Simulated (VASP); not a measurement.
The system is ErAlF2.

```
Er Al F
1.0
     2.88189    0.00000    0.00000
     0.00000    2.88189    0.00000
     0.00000    0.00000    9.58836
Er Al F
1 1 2
Direct
  0.50000 0.50000 0.00000
  0.00000 0.00000 0.50000
  0.00000 0.00000 0.12705
  0.00000 0.00000 0.87295
```

The cell was built from a structure type or drawn by symmetry, and may not be a known phase.

| Property | Result |
| --- | --- |
| Program | VASP 6.6.1 |
| Task | relaxation of cell and atoms |
| Functional | PBE |
| Potentials or basis | VASP PAW PBE potentials, release 64 (Er_3, Al, F), 4f in core |
| Cutoff | 600 eV |
| k mesh | 6 × 6 × 2 |
| Occupations | gaussian, width 0.1 eV |
| Spin | no spin polarisation |

At the start: pressure 0.9 GPa; volume 19.91 Å³/atom.

Question: How do energy, volume and symmetry change on relaxing?

Answer: Over 4 steps the energy falls by 3.0 meV/atom and the volume is 20.16 Å³/atom (+1.3 %); space group P4/mmm (No. 123, to 0.1 Å) before and after.

Step by step:
```
step  energy change (eV)  largest force (eV/Å)  pressure (GPa)  volume (Å³)
   1              0.0000                0.1715            0.86        79.63
   2             -0.0112                0.0958           -0.19        80.87
   3             -0.0113                0.0867           -0.30        81.00
   4             -0.0120                0.0156            0.05        80.66
```

Final structure:
```cif
data_structure
_symmetry_space_group_name_H-M 'P 1'
_symmetry_Int_Tables_number 1
_cell_length_a 2.9116
_cell_length_b 2.9116
_cell_length_c 9.5143
_cell_angle_alpha 90.000
_cell_angle_beta 90.000
_cell_angle_gamma 90.000
_cell_volume 80.66
loop_
_atom_site_label
_atom_site_type_symbol
_atom_site_fract_x
_atom_site_fract_y
_atom_site_fract_z
_atom_site_occupancy
Er1 Er 0.50000 0.50000 0.00000 1
Al1 Al 0.00000 0.00000 0.50000 1
F1 F 0.00000 0.00000 0.12558 1
F2 F 0.00000 0.00000 0.87442 1
```

Caveat: the k points lie up to 0.36 Å⁻¹ apart in the final cell, too coarse for converged energies and pressures of a metal; the run has no spin polarisation.

The PBE cell relaxation behind this (4 atoms in its input) needed 45 s (wall time) on one MPI rank of Intel Xeon 6975P-C (Granite Rapids). The command was `mpirun -np 1 vasp_std > vasp.out`. The host was shared with other jobs, which can slow a run.
